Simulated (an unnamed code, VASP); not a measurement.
**Two plane-wave programs on BaMg3S4**

Contents of POSCAR:

```
BaMg3S4
1.0
    5.6123085907      0.0000000000      0.0000000000
    0.0000000000      5.6123085907      0.0000000000
    0.0000000000      0.0000000000      5.6123085907
Mg S Ba
3 4 1
Direct
    0.5000000000      0.0000000000      0.0000000000
    0.0000000000      0.5000000000      0.0000000000
    0.0000000000      0.0000000000      0.5000000000
    0.0000000000      0.5000000000      0.5000000000
    0.5000000000      0.0000000000      0.5000000000
    0.5000000000      0.5000000000      0.0000000000
    0.0000000000      0.0000000000      0.0000000000
    0.5000000000      0.5000000000      0.5000000000
```

File INCAR.step1:

```
SYSTEM = BaMg3S4
  PREC = Accurate
  ENCUT = 520
  ISMEAR = 0
  SIGMA = 0.01
  LREAL = .False.
  LASPH = .True.
  NELM = 100
  NBANDS = 30
  GGA = PE
  ALGO = Normal
  EDIFF = 1E-4
  LWAVE = .True.
  LCHARG = .False.
```

INCAR.step2

```
SYSTEM = BaMg3S4
  PREC = Accurate
  ENCUT = 520
  EDIFF = 1E-7
  ISMEAR = 0
  SIGMA = 0.01
  LREAL = .False.
  LASPH = .True.
  NELM = 100
  ALGO = Normal
  ISIF = 2
  LWAVE = .False.
  LCHARG = .False.
  METAGGA = R2SCAN
  LMIXTAU = .True.
  NBANDS = 30
  ISTART = 1
```

Contents of KPOINTS:

```
regular mesh
0
Gamma
  4 4 4
  0 0 0
```

Input for the unnamed code:

```yaml
crystal:
  lattice:
    - [5.6123085907, 0.0, 0.0]
    - [0.0, 5.6123085907, 0.0]
    - [0.0, 0.0, 5.6123085907]
  atoms:
    - { symbol: Mg, position: [0.5, 0.0, 0.0] }
    - { symbol: S, position: [0.0, 0.5, 0.5] }
    - { symbol: Mg, position: [0.0, 0.5, 0.0] }
    - { symbol: S, position: [0.5, 0.0, 0.5] }
    - { symbol: Mg, position: [0.0, 0.0, 0.5] }
    - { symbol: S, position: [0.5, 0.5, 0.0] }
    - { symbol: Ba, position: [0.5, 0.5, 0.5] }
    - { symbol: S, position: [0.0, 0.0, 0.0] }
kpoints:
  mp_grid: { grid: [4, 4, 4] }
hamiltonian:
  xc: r2scan
scf:
  occupations: { method: fixed }
  n_extra_bands: 6
output:
  forces: true
  stress: true
  eigenvalues: true
```

Alike in both runs: task single point; functional r2SCAN; k mesh 4 × 4 × 4; no spin polarisation.

|  | VASP | unnamed code |
| --- | --- | --- |
| version | VASP 6.6.1 | unnamed code |
| potentials or method | VASP PAW PBE potentials, release 64 (Mg, S, Ba_sv) | plane waves, PAW |
| plane-wave cutoff (eV) | 520 | 500 |
| occupations | gaussian, width 0.01 eV | fixed |
| valence electrons in the cell | 40 | 64 |

|  | VASP | unnamed code | unnamed code less VASP |
| --- | --- | --- | --- |
| gap on the k mesh at the Fermi level (eV) | 1.79 | 1.88 | +0.088 |
| pressure (GPa) | 2.5 | 2.0 | -0.55 |

VASP's potentials were made for PBE, not for r2SCAN. VASP's potentials hold 40 valence electrons a cell and the unnamed code's 64, so a difference there can come from the potentials and not from the codes.

Spin-orbit coupling is off throughout.

Run times:

- unnamed code: 4.4 s of wall time on 2 threads of an Intel Xeon 6975P-C (Granite Rapids), started by `dft run input.yaml --threads 2 --pin off --max-ram 3686MiB --backend cpu --events-out ev --progress --plain --runs-dir out`.

Each time is that of a single run on a shared host, so it is rough. A time includes anything else that the run computed. The unnamed code was a development build. These times show the scale of the cost.
